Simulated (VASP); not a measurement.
# GaSb (Cm) in VASP: further runs

The runs below take GaSb through single point, with LDA.

Everything below comes from runs of VASP 6.6.1. Logs are shortened: lines on timing, memory, paths and dates and some standing lists are left out, and cuts for length are marked.

### Step 1. The cell of the first run

Symmetry: Cm, No. 8, monoclinic system. Conventional cell: a = 7.493 Å, b = 4.326 Å, c = 4.326 Å, α = 90.00°, β = 125.26°, γ = 90.00°. Within 3.4 Å of Ga (site symmetry m) lie 4 Sb at 2.54 to 2.76 Å. Sb (site symmetry m) has 4 Ga at 2.54 to 2.76 Å within 3.4 Å.

### Step 2. Single point, LDA

INCAR reads:

```
PREC = Accurate
ENCUT = 500
EDIFF = 1E-6
ISMEAR = -1
SIGMA = 0.1
LREAL = False
LASPH = True
NELM = 120
ALGO = Normal
ISIF = 2
LWAVE = False
LCHARG = True
LELF = True
LVHAR = True
NBANDS = 16
GGA_COMPAT = False
```

KPOINTS reads:

```
Automatic mesh
0
Gamma
  4 4 4
```

POSCAR reads:

```
GaSb
1.0
    0.0000000000      3.0590000000      3.0590000000
    3.0590000000      0.0000000000      3.0590000000
    3.0590000000      3.0590000000      0.0000000000
Ga Sb
1 1
Direct
    0.0000000000      0.0000000000      0.0300000000
    0.2500000000      0.2500000000      0.2500000000
```

Potentials or basis: VASP PAW LDA potentials, release 64 (Ga_d, Sb).

On the command line:

```console
> cat potpaw_LDA.64/Ga_d/POTCAR potpaw_LDA.64/Sb/POTCAR > POTCAR
> mpirun -np 1 vasp_std > vasp.out
```

OUTCAR:

```text
PREC = Accurate
   ENCUT = 500
   EDIFF = 1E-6
   ISMEAR = -1
   LREAL = False
   LASPH = True
   NELM = 120
   ISIF = 2

 ion  position               nearest neighbor table
   1  0.000  0.000  0.030-   2 2.54   2 2.65   2 2.65   2 2.76
   2  0.250  0.250  0.250-   1 2.54   1 2.65   1 2.65   1 2.76

  LATTYP: Found a face centered cubic cell.
 ALAT       =     6.1180000000

  Lattice vectors:

 A1 = (   0.0000000000,   3.0590000000,   3.0590000000)
 A2 = (   3.0590000000,   0.0000000000,   3.0590000000)
 A3 = (   3.0590000000,   3.0590000000,   0.0000000000)

Analysis of symmetry for initial positions (statically):
=====================================================================
 Subroutine PRICEL returns:
 Original cell was already a primitive cell.

 Routine SETGRP: Setting up the symmetry group for a
 face centered cubic supercell.

 Subroutine GETGRP returns: Found  2 space group operations
 (whereof  2 operations were pure point group operations)
 out of a pool of 48 trial point group operations.

The static configuration has the point symmetry C_1h.

Analysis of symmetry for dynamics (positions and initial velocities):
=====================================================================
 Subroutine PRICEL returns:
 Original cell was already a primitive cell.

 Routine SETGRP: Setting up the symmetry group for a
 face centered cubic supercell.

 Subroutine GETGRP returns: Found  2 space group operations
 (whereof  2 operations were pure point group operations)
 out of a pool of 48 trial point group operations.

The dynamic configuration has the point symmetry C_1h.

 Subroutine INISYM returns: Found  2 space group operations
 (whereof  2 operations are pure point group operations),
 and found     1 'primitive' translations

----------------------------------------------------------------------------------------

                                     Primitive cell

  volume of cell :      57.2491

  direct lattice vectors                    reciprocal lattice vectors
     0.000000000  3.059000000  3.059000000    -0.163452109  0.163452109  0.163452109
     3.059000000  0.000000000  3.059000000     0.163452109 -0.163452109  0.163452109
     3.059000000  3.059000000  0.000000000     0.163452109  0.163452109 -0.163452109

  length of vectors
     4.326079287  4.326079287  4.326079287     0.283107357  0.283107357  0.283107357

  position of ions in fractional coordinates (direct lattice)
     0.000000000  0.000000000  0.030000000
     0.250000000  0.250000000  0.250000000

  ion indices of the primitive-cell ions
   primitive index   ion index
                 1           1
                 2           2

----------------------------------------------------------------------------------------

 KPOINTS: Automatic mesh

Automatic generation of k-mesh.
 Grid dimensions read from file:
 generate k-points for:    4    4    4

 Generating k-lattice:

  Cartesian coordinates                     Fractional coordinates (reciprocal lattice)
    -0.040863027  0.040863027  0.040863027     0.250000000  0.000000000  0.000000000
     0.040863027 -0.040863027  0.040863027     0.000000000  0.250000000  0.000000000
     0.040863027  0.040863027 -0.040863027     0.000000000  0.000000000  0.250000000

  Length of vectors
     0.070776839  0.070776839  0.070776839

  Shift w.r.t. Gamma in fractional coordinates (k-lattice)
     0.000000000  0.000000000  0.000000000

 Subroutine IBZKPT returns following result:
 ===========================================

 Found     24 irreducible k-points:

 Following reciprocal coordinates:
            Coordinates               Weight
  0.000000  0.000000  0.000000      1.000000
  0.250000  0.000000  0.000000      4.000000
  0.000000  0.000000  0.250000      2.000000
  0.250000  0.250000  0.250000      2.000000
  0.500000  0.000000  0.000000      2.000000
  0.000000  0.000000  0.500000      1.000000
[... 16 lines left out ...]
 -0.250000  0.500000  0.250000      4.000000
  0.250000 -0.250000  0.500000      2.000000
   k-points           NKPTS =     24   k-points in BZ     NKDIM =     24   number of bands    NBANDS=     16
   number of dos      NEDOS =    301   number of ions     NIONS =      2
   total plane-waves  NPLWV =  32768
   dimension x,y,z NGX =    32 NGY =   32 NGZ =   32
   dimension x,y,z NGXF=    64 NGYF=   64 NGZF=   64
   ions per type =               1   1
   NGX,Y,Z   is equivalent  to a cutoff of  12.30, 12.30, 12.30 a.u.
   NGXF,Y,Z  is equivalent  to a cutoff of  24.59, 24.59, 24.59 a.u.
 SYSTEM =  unknown system
   PREC   = accura    normal or accurate (medium, high low for compatibility)
   ISTART =      0    job   : 0-new  1-cont  2-samecut
   ICHARG =      2    charge: 1-file 2-atom 10-const
   ISPIN  =      1    spin polarized calculation?
   LNONCOLLINEAR =      F non collinear calculations
   LSORBIT =      F    spin-orbit coupling
   LASPH  =      T    aspherical Exc in radial PAW
   ENCUT  =  500.0 eV  36.75 Ry    6.06 a.u.   7.89  7.89  7.89*2*pi/ulx,y,z
   NELM   =    120;   NELMIN=  2; NELMDL= -5     # of ELM steps
   EDIFF  = 0.1E-05   stopping-criterion for ELM
   LREAL  =      F    real-space projection
   EDIFFG = 0.1E-04   stopping-criterion for IOM
   NSW    =      0    number of steps for IOM
   IBRION =     -1    ionic relax: 0-MD 1-quasi-New 2-CG
   NFREE  =      0    steps in history (QN), initial steepest desc. (CG)
   ISIF   =      2    stress and relaxation
   ISYM   =      2    0-nonsym 1-usesym 2-fastsym
   POTIM  = 0.5000    time-step for ionic-motion
   TEBEG  =    0.0;   TEEND  =   0.0 temperature during run
   PSTRESS=    0.0 pullay stress
   NELECT =      18.0000    total number of electrons
   NUPDOWN=      -1.0000    fix difference up-down
   EMIN   =  10.00;   EMAX   =-10.00  energy-range for DOS
   EFERMI =   0.00;   METHOD = LEGACY
   ISMEAR =    -1;   SIGMA  =   0.10  broadening in eV -4-tet -1-fermi 0-gaus
   EFERMI_NEDOS =   21; number of points for ismear=-14 and -15
   IALGO  =     38    algorithm
   IMIX   =      4    mixing-type and parameters
     AMIX     =   0.40;   BMIX     =  1.00
     AMIX_MAG =   1.60;   BMIX_MAG =  1.00
  volume/ion in A,a.u.               =      28.62       193.17
  Fermi-wavevector in a.u.,A,eV,Ry     =   1.113208  2.103657 16.860766  1.239231
  Thomas-Fermi vector in A             =   2.249790
   LORBIT       =      0    0 simple, 1 ext, 2 COOP (PROOUT), +10 PAW based schemes
   GGA     = CA    functional components
   LHFCALC =     F    Hartree Fock is set to
   AEXX    =    0.0000 exact exchange contribution
   IVDW    =     0    specifies the selected vdW correction
   LEPSILON=     F    determine dielectric tensor
   LRPA    =     F    only Hartree local field effects (RPA)
 non-spin polarized calculation
  energy-cutoff  :      500.00
  volume of cell :       57.25
 maximum number of plane-waves:      1475
   NGX = 15   NGY = 15   NGZ = 15

 number of electron      17.9999987 magnetization

 Free energy of the ion-electron system (eV)
  ---------------------------------------------------
  ext. energy  EPLUGINS =         0.00000000
  ---------------------------------------------------
  free energy    TOTEN  =        -8.40882624 eV

  energy without entropy =       -8.39875640  energy(sigma->0) =       -8.40379132

 E-fermi :   4.7488     XC(G=0):  -9.3832

 val. band max:        4.7304323949   @ k =   0.0000   0.0000   0.0000
 cond. band min:       4.7680935101   @ k =   0.0000   0.0000   0.5000
 fundamental gap:      0.0376611152
 Fermi energy:         4.7488076321

 k-point     1 :       0.0000    0.0000    0.0000
  band No.  band energies     occupation
      1     -10.4830      2.00000
      2     -10.4679      2.00000
      3     -10.4623      2.00000
      4     -10.4201      2.00000
      5     -10.4199      2.00000
      6      -6.8138      2.00000
[... 8 lines left out ...]
     15      13.2573      0.00000
     16      13.2654      0.00000

 k-point     2 :       0.2500    0.0000    0.0000
  band No.  band energies     occupation
      1     -10.4887      2.00000
      2     -10.4678      2.00000
      3     -10.4577      2.00000
      4     -10.4208      2.00000
      5     -10.4197      2.00000
      6      -6.2017      2.00000
[... 8 lines left out ...]
     15      12.1580      0.00000
     16      12.3145      0.00000

 k-point     3 :       0.0000    0.0000    0.2500
  band No.  band energies     occupation
      1     -10.4864      2.00000
      2     -10.4677      2.00000
      3     -10.4640      2.00000
      4     -10.4202      2.00000
      5     -10.4196      2.00000
      6      -6.2288      2.00000
[... 8 lines left out ...]
     15      12.3116      0.00000
     16      12.3977      0.00000

 k-point     4 :       0.2500    0.2500    0.2500
  band No.  band energies     occupation
      1     -10.4945      2.00000
      2     -10.4597      2.00000
      3     -10.4551      2.00000
      4     -10.4213      2.00000
      5     -10.4210      2.00000
      6      -6.1728      2.00000
[... 8 lines left out ...]
     15      12.0523      0.00000
     16      12.1600      0.00000
[... 324 lines left out ...]
 k-point    22 :       0.0000    0.5000    0.5000
  band No.  band energies     occupation
      1     -10.5168      2.00000
      2     -10.4510      2.00000
      3     -10.4387      2.00000
      4     -10.4317      2.00000
      5     -10.4160      2.00000
      6      -4.3842      2.00000
[... 8 lines left out ...]
     15      15.3556      0.00000
     16      15.8020      0.00000

 k-point    23 :      -0.2500    0.5000    0.2500
  band No.  band energies     occupation
      1     -10.5098      2.00000
      2     -10.4535      2.00000
      3     -10.4451      2.00000
      4     -10.4260      2.00000
      5     -10.4197      2.00000
      6      -4.3315      2.00000
[... 8 lines left out ...]
     15      14.6436      0.00000
     16      15.9054      0.00000

 k-point    24 :       0.2500   -0.2500    0.5000
  band No.  band energies     occupation
      1     -10.5105      2.00000
      2     -10.4556      2.00000
      3     -10.4434      2.00000
      4     -10.4259      2.00000
      5     -10.4195      2.00000
      6      -4.3405      2.00000
[... 8 lines left out ...]
     15      14.7136      0.00000
     16      15.8476      0.00000

------------------------ aborting loop because EDIFF is reached ----------------------------------------

  FORCE on cell =-STRESS in cart. coord.  units (eV):
  Direction    XX          YY          ZZ          XY          YZ          ZX
  --------------------------------------------------------------------------------------
  -------------------------------------------------------------------------------------
  Total       -0.1943143     -0.1943143     -0.1286088      0.1317614      0.6555084      0.6555084
  in kB       -5.4380970     -5.4380970     -3.5992579      3.6874849     18.3451149     18.3451153
  external PRESSURE =      -4.8251506 kB  Pullay stress =       0.0000000 kB

 VOLUME and BASIS-vectors are now :
 -----------------------------------------------------------------------------
  energy-cutoff  :      500.00
  volume of cell :       57.25
      direct lattice vectors                 reciprocal lattice vectors
     0.000000000  3.059000000  3.059000000    -0.163452109  0.163452109  0.163452109
     3.059000000  0.000000000  3.059000000     0.163452109 -0.163452109  0.163452109
     3.059000000  3.059000000  0.000000000     0.163452109  0.163452109 -0.163452109

 POSITION                                       TOTAL-FORCE (eV/Angst)
 -----------------------------------------------------------------------------------
      0.09177      0.09177      0.00000        -0.663553     -0.663553     -0.187878
      1.52950      1.52950      1.52950         0.663553      0.663553      0.187878
 -----------------------------------------------------------------------------------
    total drift:                               -0.000282     -0.000282     -0.000003

  FREE ENERGIE OF THE ION-ELECTRON SYSTEM (eV)
  ---------------------------------------------------
  free  energy   TOTEN  =        -8.4088262374 eV

  energy  without entropy=       -8.3987564024  energy(sigma->0) =       -8.40379132
```

Run time: 34 s. Hardware: 1 thread of Intel Xeon 8259CL, shared host; peak memory 0.17 GiB.

What came out:

```yaml
Free_energy: -8.4088 eV
Pressure: -0.5 GPa
Largest_force: 0.957 eV/Å
Band_gap_on_the_k_mesh: 0.04 eV, indirect (least direct gap 0.34 eV)
```

Forces on the atoms (eV/Å):
```
Ga  -0.664 -0.664 -0.188
Sb   0.664  0.664  0.188
```

Levels at points of the mesh, in eV from the valence-band top:
```tsv
k point	band 7	band 8	band 9	band 10	band 11	band 12
(0.00, 0.00, 0.00)	-0.41	-0.14	0.00	0.34	2.46	2.68
(0.50, 0.00, 0.00)	-6.43	-1.45	-0.87	0.26	3.25	4.10
(0.00, 0.00, 0.50)	-6.06	-1.38	-1.03	0.04	3.32	3.83
(0.50, 0.50, 0.50)	-6.81	-1.30	-0.98	0.50	3.55	4.02
(0.50, 0.50, 0.00)	-6.91	-2.61	-2.55	0.78	1.10	8.54
(0.00, 0.50, 0.50)	-6.86	-2.69	-2.50	0.68	1.21	8.41
```

Caveat: the k points lie up to 0.44 Å⁻¹ apart; spin-orbit coupling is left out, which moves the levels of the heavy elements.

### Step 3. Single point, LDA

INCAR reads:

```
PREC     = Accurate       # precision mode
ENCUT    = 500            # plane-wave cutoff, eV
EDIFF    = 1E-6           # SCF threshold, eV
ISMEAR   = -1             # smearing method
SIGMA    = 0.1            # smearing width, eV
LREAL    = False          # projectors in reciprocal space
LASPH    = True           # aspherical terms in the spheres
NELM     = 120            # most SCF steps
ALGO     = Normal         # electronic algorithm
ISIF     = 2              # what is computed and relaxed
LWAVE    = False          # write WAVECAR
LCHARG   = True           # write CHGCAR
LELF     = True           # ELF
LVHAR    = True         
NBANDS   = 16             # bands
GGA_COMPAT= False
```

KPOINTS is that of step 2.

POSCAR, as its differences from that of step 2:

```diff
@@ -8,3 +8,3 @@
 Direct
-    0.0000000000      0.0000000000      0.0300000000
+    0.0000000000      0.0000000000      0.0450000000
     0.2500000000      0.2500000000      0.2500000000
```

Potentials or basis: VASP PAW LDA potentials, release 64 (Ga_d, Sb).

On the command line:

```console
> cat potpaw_LDA.64/Ga_d/POTCAR potpaw_LDA.64/Sb/POTCAR > POTCAR
> mpirun -np 1 vasp_std > vasp.out
```

OUTCAR:

```text
PREC = Accurate
   ENCUT = 500
   EDIFF = 1E-6
   ISMEAR = -1
   LREAL = False
   LASPH = True
   NELM = 120
   ISIF = 2

 ion  position               nearest neighbor table
   1  0.000  0.000  0.045-   2 2.49   2 2.66   2 2.66   2 2.81
   2  0.250  0.250  0.250-   1 2.49   1 2.66   1 2.66   1 2.81

  LATTYP: Found a face centered cubic cell.
 ALAT       =     6.1180000000

  Lattice vectors:

 A1 = (   0.0000000000,   3.0590000000,   3.0590000000)
[... 638 lines left out ...]
------------------------ aborting loop because EDIFF is reached ----------------------------------------

  FORCE on cell =-STRESS in cart. coord.  units (eV):
  Direction    XX          YY          ZZ          XY          YZ          ZX
  --------------------------------------------------------------------------------------
  -------------------------------------------------------------------------------------
  Total       -0.0504665     -0.0504665      0.1112019      0.2997075      1.0014157      1.0014157
  in kB       -1.4123589     -1.4123589      3.1121067      8.3876388     28.0257053     28.0257060
  external PRESSURE =       0.0957963 kB  Pullay stress =       0.0000000 kB

 VOLUME and BASIS-vectors are now :
 -----------------------------------------------------------------------------
  energy-cutoff  :      500.00
  volume of cell :       57.25
      direct lattice vectors                 reciprocal lattice vectors
     0.000000000  3.059000000  3.059000000    -0.163452109  0.163452109  0.163452109
     3.059000000  0.000000000  3.059000000     0.163452109 -0.163452109  0.163452109
     3.059000000  3.059000000  0.000000000     0.163452109  0.163452109 -0.163452109

 POSITION                                       TOTAL-FORCE (eV/Angst)
 -----------------------------------------------------------------------------------
      0.13766      0.13766      0.00000        -1.023951     -1.023951     -0.414384
      1.52950      1.52950      1.52950         1.023951      1.023951      0.414384
 -----------------------------------------------------------------------------------
    total drift:                               -0.000427     -0.000427     -0.000024

  FREE ENERGIE OF THE ION-ELECTRON SYSTEM (eV)
  ---------------------------------------------------
  free  energy   TOTEN  =        -8.3314255301 eV

  energy  without entropy=       -8.3195577062  energy(sigma->0) =       -8.32549162
```

Wall time 30 s (1 thread of Intel Xeon 8259CL, shared host); peak memory 0.17 GiB.

Results:

```
Free energy            : -8.3314 eV
Pressure               : 0.0 GPa
Largest force          : 1.506 eV/Å
Band gap on the k mesh : zero (band 9 reaches 4.75 eV, above the bottom of band 10 at 4.65 eV)
```

Forces on the atoms (eV/Å):
```
Ga  -1.024 -1.024 -0.414
Sb   1.024  1.024  0.414
```

Caveat: the k points lie up to 0.44 Å⁻¹ apart; spin-orbit coupling is left out, which moves the levels of the heavy elements; forces of over 1 eV/Å act on the atoms, so gaps and moduli don't describe the material at rest.
